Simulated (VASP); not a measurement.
Wanted: the native input for a VASP 6.6.1 run.

- Task: single point
- Functional: r2SCAN
- Potentials or basis: VASP PAW PBE potentials, release 64 (Si, Ge_d)
- Cutoff: 520 eV
- k mesh: 6 × 6 × 6
- Occupations: gaussian, width 0.05 eV
- Spin: no spin polarisation
- Dipole correction: no
- Further INCAR settings: ALGO = Normal; EDIFF = 1e-07; NBANDS = 31

The system is Si7Ge.

```
Si Ge
1.0
     5.46540    0.00000    0.00000
     0.00000    5.46540    0.00000
     0.00000    0.00000    5.46540
Si Ge
7 1
Direct
  0.25262 0.25262 0.25262
  0.00000 0.50000 0.50000
  0.50000 0.50000 0.00000
  0.50000 0.00000 0.50000
  0.74738 0.25262 0.74738
  0.74738 0.74738 0.25262
  0.25262 0.74738 0.74738
  0.04754 0.04754 0.04754
```

This cell differs from its parent crystal: atom 8 (Ge) moved +0.450 Å towards its neighbour atom 1 (Si) at 2.391 Å.

One way to write it, as run:

POSCAR

```
Si7Ge
1.0
    5.4653950700      0.0000000000      0.0000000000
    0.0000000000      5.4653950700      0.0000000000
    0.0000000000      0.0000000000      5.4653950700
Si Ge
7 1
Direct
    0.2526152100      0.2526152100      0.2526152100
    0.0000000000      0.5000000000      0.5000000000
    0.5000000000      0.5000000000      0.0000000000
    0.5000000000      0.0000000000      0.5000000000
    0.7473847900      0.2526152100      0.7473847900
    0.7473847900      0.7473847900      0.2526152100
    0.2526152100      0.7473847900      0.7473847900
    0.0475368419      0.0475368419      0.0475368419
```

INCAR.step1

```
ALGO = Normal
EDIFF = 1E-4
ENCUT = 520
GGA = PE
ISMEAR = 0
LASPH = T
LCHARG = F
LREAL = F
LWAVE = T
NBANDS = 31
NELM = 100
PREC = Accurate
SIGMA = 0.05
```

INCAR.step2

```
ALGO = Normal
EDIFF = 1E-7
ENCUT = 520
ISIF = 2
ISMEAR = 0
ISTART = 1
LASPH = T
LCHARG = F
LMIXTAU = T
LREAL = F
LWAVE = F
METAGGA = R2SCAN
NBANDS = 31
NELM = 100
PREC = Accurate
SIGMA = 0.05
```

KPOINTS

```
k-points
0
Gamma
  6 6 6
```

Potentials or basis: VASP PAW PBE potentials, release 64 (Si, Ge_d).

Run with:

```bash
$ cat potpaw_PBE.64/Si/POTCAR potpaw_PBE.64/Ge_d/POTCAR > POTCAR
$ cp INCAR.step1 INCAR
$ mpirun -np 1 vasp_std > vasp.out
$ cp INCAR.step2 INCAR
$ mpirun -np 1 vasp_std > vasp.out
```

Results of the run:

```yaml
Pressure: 3.2 GPa
Largest_force: 11.428 eV/Å
Band_gap_on_the_k_mesh: 0.43 eV (least direct gap 0.48 eV)
```

Caveat: the cell differs from its parent crystal (atom 8 (Ge) moved +0.450 Å towards its neighbour atom 1 (Si) at 2.391 Å); the cell stands under pressure; the PAW data sets were made with another functional, which shifts forces and pressure a little.

Run time: 17 min on 1 thread of Oxide Virtual Turin-like Processor (shared host), peak memory 0.33 GiB.
